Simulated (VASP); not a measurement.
**Co: relaxation of cell and atoms with PBE**

The system is Co.

```
Co
1.0
     3.22698    0.00000    0.00000
    -1.61349    2.79464    0.00000
     0.00000    0.00000    3.66731
Co
3
Direct
  0.21700 0.00000 0.16667
  0.00000 0.21700 0.83333
  0.78300 0.78300 0.50000
```

```yaml
Program: VASP 6.6.1
Task: relaxation of cell and atoms
Functional: PBE
Potentials_or_basis: VASP PAW PBE potentials, release 64 (Co_sv)
Cutoff: 690 eV
k_mesh: 6 × 6 × 6
Occupations: gaussian, width 0.1 eV
Spin: no spin polarisation
Dipole_correction: no
Further_INCAR_settings: ALGO = Normal; EDIFF = 1e-07; IBRION = 2; EDIFFG = -0.04; NSW = 90; ISIF = 3
```

```yaml
Relaxed_volume: 10.48 Å³/atom
Relaxed_cell: a = 3.884 Å, b = 3.884 Å, c = 2.405 Å, α = 90.00°, β = 90.00°, γ = 120.00°
Space_group_after_relaxing_to_0.1_Å: Im-3m (No. 229)
Pressure_after_relaxing: 0.1 GPa
Largest_force_after_relaxing: 0.007 eV/Å
Band_gap_on_the_k_mesh: zero (an odd number of electrons rules out a gap without spin polarisation)
```

Forces on the atoms (eV/Å):
```
Co   0.007  0.000  0.000
Co  -0.004  0.006  0.000
Co  -0.004 -0.006  0.000
```

Stress tensor (GPa, compression positive):
```
 0.19  0.00  0.00
 0.00  0.19  0.00
 0.00  0.00 -0.17
```

Final structure:
```cif
data_structure
_symmetry_space_group_name_H-M 'P 1'
_symmetry_Int_Tables_number 1
_cell_length_a 3.8844
_cell_length_b 3.8844
_cell_length_c 2.4050
_cell_angle_alpha 90.000
_cell_angle_beta 90.000
_cell_angle_gamma 120.000
_cell_volume 31.43
loop_
_atom_site_label
_atom_site_type_symbol
_atom_site_fract_x
_atom_site_fract_y
_atom_site_fract_z
_atom_site_occupancy
Co1 Co 0.33314 0.00000 0.16667 1
Co2 Co 0.00000 0.33314 0.83333 1
Co3 Co 0.66686 0.66686 0.50000 1
```

Levels at points of the mesh, in eV from the Fermi level:
```csv
k point,band 22,band 23,band 24,band 25,band 26,band 27,band 28,band 29,band 30
"(0.00, 0.00, 0.00)",-1.76,-0.27,-0.27,-0.12,-0.12,-0.12,-0.12,7.22,7.23
"(0.50, 0.00, 0.00)",-0.67,-0.31,-0.14,-0.14,-0.08,0.08,0.08,0.37,0.94
"(0.00, 0.00, 0.50)",-0.14,-0.14,-0.14,0.61,0.67,0.67,2.37,2.37,10.25
"(0.50, 0.00, 0.50)",-0.48,-0.30,-0.04,0.24,0.34,0.34,0.92,4.34,4.35
```

Wall time 19 min on 1 thread of Intel(R) Xeon(R) Platinum 8259CL CPU @ 2.50GHz (Skylake/Cascade Lake) (shared host), peak memory 0.19 GiB.

Caveat: the k points lie up to 0.44 Å⁻¹ apart in the final cell, too coarse for converged energies and pressures of a metal; the highest band is partly filled, so the run has too few bands; a cell axis changed by over 15 % at a fixed basis, so the end point is rough; the run has no spin polarisation. Spin polarisation is off, so any magnetic state and its effect on volume and gap are missing.
